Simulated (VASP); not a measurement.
Input of a VASP 6.6.1 run:

File INCAR:

```
PREC     = Accurate       # precision mode
ENCUT    = 1330           # plane-wave cutoff, eV
EDIFF    = 1E-6           # SCF threshold, eV
ISMEAR   = -1             # smearing method
SIGMA    = 0.05           # smearing width, eV
LREAL    = F              # projectors in reciprocal space
LASPH    = T              # aspherical terms in the spheres
NELM     = 120            # most SCF steps
ALGO     = Normal         # electronic algorithm
ISIF     = 2              # what is computed and relaxed
LWAVE    = F              # write WAVECAR
LCHARG   = T              # write CHGCAR
GGA      = PS             # functional
LELF     = T              # ELF
LVHAR    = T            
NBANDS   = 30             # bands
GGA_COMPAT= F
```

The input KPOINTS:

```
regular mesh
0
Gamma
  5 5 5
```

File POSCAR:

```
N
1.0
    6.1094188933      0.0000000000      0.0000000000
    0.0000000000      6.1094188933      0.0000000000
    0.0000000000      0.0000000000      6.1094188933
N
8
Direct
    0.0519600029      0.4480399971      0.5519600029
    0.4480399971      0.5519600029      0.0519600029
    0.5519600029      0.0519600029      0.4480399971
    0.9480399971      0.9480399971      0.9480399971
    0.9480399971      0.5519600029      0.4480399971
    0.5519600029      0.4480399971      0.9480399971
    0.4480399971      0.9480399971      0.5519600029
    0.0519600029      0.0519600029      0.0519600029
```

Potentials or basis: VASP PAW PBE potentials, release 64 (N_h).

Command:

```bash
$ cat potpaw_PBE.64/N_h/POTCAR > POTCAR
$ mpirun -np 1 vasp_std > vasp.out
```

Problem. Predict the largest force.

Solution. 0.194 eV/Å.

Problem. Estimate the pressure.

Solution. 0.1 GPa.

Problem. Predict the band gap on the k mesh.

Solution. 7.68 eV (least direct gap 7.69 eV).

Forces on the atoms (eV/Å):
```
N    0.112 -0.112  0.112
N   -0.112  0.112  0.112
N    0.112  0.112 -0.112
N   -0.112 -0.112 -0.112
N   -0.112  0.112 -0.112
N    0.112 -0.112 -0.112
N   -0.112 -0.112  0.112
N    0.112  0.112  0.112
```

Caveat: this functional lacks dispersion, which holds the molecules together, so the pressure and a relaxed volume are unreliable; the PAW data sets were made with another functional, which shifts forces and pressure a little; an odd mesh through Γ misses points on the zone boundary, where band edges can lie.

Cost: the PBEsol single point behind this (8 atoms in its input) took 8.7 min of wall time on one MPI rank of Intel Xeon Platinum 8259CL (Skylake/Cascade Lake). The host was shared with other jobs.
